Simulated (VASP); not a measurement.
Al2O3:

```
Al O
1.0
     7.11444    0.00000    0.00000
     0.00000    2.91371    0.00000
    -3.08505    0.00000   13.49418
Al O
12 18
Direct
  0.17390 0.75000 0.02784
  0.56173 0.75000 0.11274
  0.19762 0.25000 0.21273
  0.81317 0.25000 0.29761
  0.53334 0.75000 0.41227
  0.15134 0.75000 0.39757
  0.84866 0.25000 0.60243
  0.46666 0.25000 0.58773
  0.18683 0.75000 0.70239
  0.80238 0.75000 0.78727
  0.43827 0.25000 0.88726
  0.82610 0.25000 0.97216
  0.34210 0.25000 0.00208
  0.68530 0.25000 0.16778
  0.04103 0.25000 0.07765
  0.33295 0.75000 0.16030
  0.69487 0.75000 0.32984
  0.05458 0.75000 0.25680
  0.35776 0.25000 0.34501
  0.01326 0.25000 0.40677
  0.64610 0.25000 0.49562
  0.35390 0.75000 0.50438
  0.98674 0.75000 0.59323
  0.64224 0.75000 0.65499
  0.94542 0.25000 0.74320
  0.30513 0.25000 0.67015
  0.66705 0.25000 0.83970
  0.95897 0.75000 0.92235
  0.31470 0.75000 0.83222
  0.65790 0.75000 0.99792
```

Base run:

```yaml
Program: VASP 6.6.1
Functional: PBE
Potentials_or_basis: VASP PAW PBE potentials, release 64 (Al, O)
Cutoff: 520 eV
k_mesh: 4 × 8 × 2, shifted
Occupations: tetrahedron
Spin: no spin polarisation
```

Its results: band gap on the k mesh 5.05 eV, direct; pressure 0.0 GPa; largest force 0.057 eV/Å.

Problem. The run is repeated on the same cell with these changes: k mesh from 4 × 8 × 2, shifted to 4 × 8 × 2; occupations from tetrahedron to fermi-dirac, width 0.02 eV. What comes out?

Solution. Band gap on the k mesh 4.67 eV, direct; pressure 0.0 GPa; largest force 0.057 eV/Å.

A k mesh can miss the band edges.

Run times: of two timed runs behind this (inputs of 30 atoms), the shorter took 14 min of wall time and the longer 18 min, on one MPI rank of AMD EPYC 9R45 (Zen 5) or Intel Xeon Platinum 8259CL (Skylake/Cascade Lake). Launch command: `mpirun -np 1 vasp_std > vasp.out`. The hosts were shared with other jobs.
